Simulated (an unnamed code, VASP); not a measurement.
BeTe in VASP and in the unnamed code

The input POSCAR:

```
BeTe
1.0
    0.0000000000      2.7700000000      2.7700000000
    2.7700000000      0.0000000000      2.7700000000
    2.7700000000      2.7700000000      0.0000000000
Te Be
1 1
Direct
    0.7500000000      0.7500000000      0.7500000000
    0.0000000000      0.0000000000      0.0000000000
```

File INCAR.step1:

```
SYSTEM = BeTe
ALGO = Normal
EDIFF = 1E-5
ENCUT = 520
GGA = PE
ISIF = 2
ISMEAR = -1
LASPH = .TRUE.
LCHARG = .FALSE.
LREAL = .FALSE.
LWAVE = .TRUE.
NBANDS = 11
NELM = 60
PREC = Accurate
SIGMA = 0.05
```

The input INCAR.step2:

```
SYSTEM = BeTe
AEXX = 0.25
ALGO = Normal
EDIFF = 1E-6
ENCUT = 520
GGA = PE
ISIF = 2
ISMEAR = -1
ISTART = 1
LASPH = .TRUE.
LCHARG = .FALSE.
LHFCALC = .TRUE.
LREAL = .FALSE.
LWAVE = .FALSE.
NBANDS = 11
NELM = 60
PREC = Accurate
PRECFOCK = Normal
SIGMA = 0.05
```

KPOINTS

```
k-points
0
G
  6 6 6
  0 0 0
```

The input input:

```
crystal:
  lattice:
    - [0.0, 2.77, 2.77]
    - [2.77, 0.0, 2.77]
    - [2.77, 2.77, 0.0]
  atoms:
    - { symbol: Te, position: [0.75, 0.75, 0.75] }
    - { symbol: Be, position: [0.0, 0.0, 0.0] }
hamiltonian:
  xc: pbe0
  pseudopotentials: { kind: paw }
kpoints:
  mp_grid: { grid: [6, 6, 6] }
  band_path:
    path:
      - [[0.0, 0.0, 0.0], [0.5, 0.0, 0.5], [0.5, 0.25, 0.75], [0.375, 0.375, 0.75], [0.0, 0.0, 0.0], [0.5, 0.5, 0.5], [0.625, 0.25, 0.625], [0.5, 0.25, 0.75], [0.5, 0.5, 0.5], [0.375, 0.375, 0.75]]
      - [[0.625, 0.25, 0.625], [0.5, 0.0, 0.5]]
    npoints: 4
scf:
  occupations: { method: fermi_dirac, width: 0.05 }
  n_extra_bands: 6
output:
  forces: true
  stress: true
  eigenvalues: true
  fatbands: false
  write_density: true
  write_potential: true
  elf: true
  volumetric_format: npy
```

Alike in both runs: functional PBE0; k mesh 6 × 6 × 6; occupations fermi-dirac, width 0.05 eV; no spin polarisation.

```csv
,VASP,unnamed code
version,VASP 6.6.1,unnamed code
potentials or method,"VASP PAW PBE potentials, release 64 (Te, Be)",unnamed-code PAW
plane-wave cutoff (eV),520,420
valence electrons in the cell,8,18
task,single point,band structure
```

|  | VASP | unnamed code | unnamed code less VASP |
| --- | --- | --- | --- |
| gap on the k mesh at the Fermi level (eV) | 3.18 | 3.18 | +0.008 |
| least direct gap on the mesh (eV) | 5.11 | 5.10 | -0.017 |
| pressure (GPa) | 3.1 | 3.3 | +0.16 |

VASP's potentials hold 8 valence electrons a cell and the unnamed code's 18, so a difference there can come from the potentials and not from the codes.

Neither program's run includes spin-orbit coupling.

Time and hardware:

|  | VASP | unnamed code |
| --- | --- | --- |
| wall time | not given | 46 s |
| run on | 1 core | 2 threads |
| processor | Intel Xeon Platinum 8559C (Emerald Rapids) | AMD EPYC 7R13 (Zen 3) |
| GPUs | none | 1 NVIDIA H100 GPU |
| launch command | `mpirun -np 1 vasp_std > vasp.out` | not recorded |

Each time is that of a single run on a shared host, so it is rough. A time includes anything else that the run computed. The unnamed code was a development build. These times show the scale of the cost.
